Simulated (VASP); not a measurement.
TiAl, 2 atoms in the cell. The structure is trigonal, space group P3m1 (No. 156). Conventional cell: a = 2.905 Å, b = 2.905 Å, c = 4.687 Å, α = 90.00°, β = 90.00°, γ = 120.00°. Within 3.7 Å of Ti (site symmetry 3m) lie 6 Al at 2.80 to 2.96 Å and 6 Ti at 2.91 Å. Within 3.7 Å of Al (site symmetry 3m) lie 6 Ti at 2.80 to 2.96 Å and 6 Al at 2.91 Å.  This cell differs from its parent crystal: atoms displaced along a vibrational mode, the cell strained.

- Program: VASP 6.6.1
- Task: single point
- Functional: PBE
- Potentials or basis: VASP PAW PBE potentials, release 64 (Ti_sv, Al)
- Cutoff: 520 eV
- k mesh: 18 × 18 × 10
- Occupations: gaussian, width 0.15 eV
- Spin: no spin polarisation
- Dipole correction: no
- Further INCAR settings: ALGO = Fast; EDIFF = 1e-06; NBANDS = 14

Potentials or basis: VASP PAW PBE potentials, release 64 (Ti_sv, Al).

Run with:

```sh
$ cat potpaw_PBE.64/Ti_sv/POTCAR potpaw_PBE.64/Al/POTCAR > POTCAR
$ mpirun -np 1 vasp_std > vasp.out
```

Hardware: 1 thread of Intel(R) Xeon(R) Platinum 8488C (Sapphire Rapids), on a shared host.

How long does it take, and how much memory?

Wall time 2.8 min on 1 thread of Intel(R) Xeon(R) Platinum 8488C (Sapphire Rapids) (shared host), peak memory 0.28 GiB. Counts: scf iterations 29, k points 330.
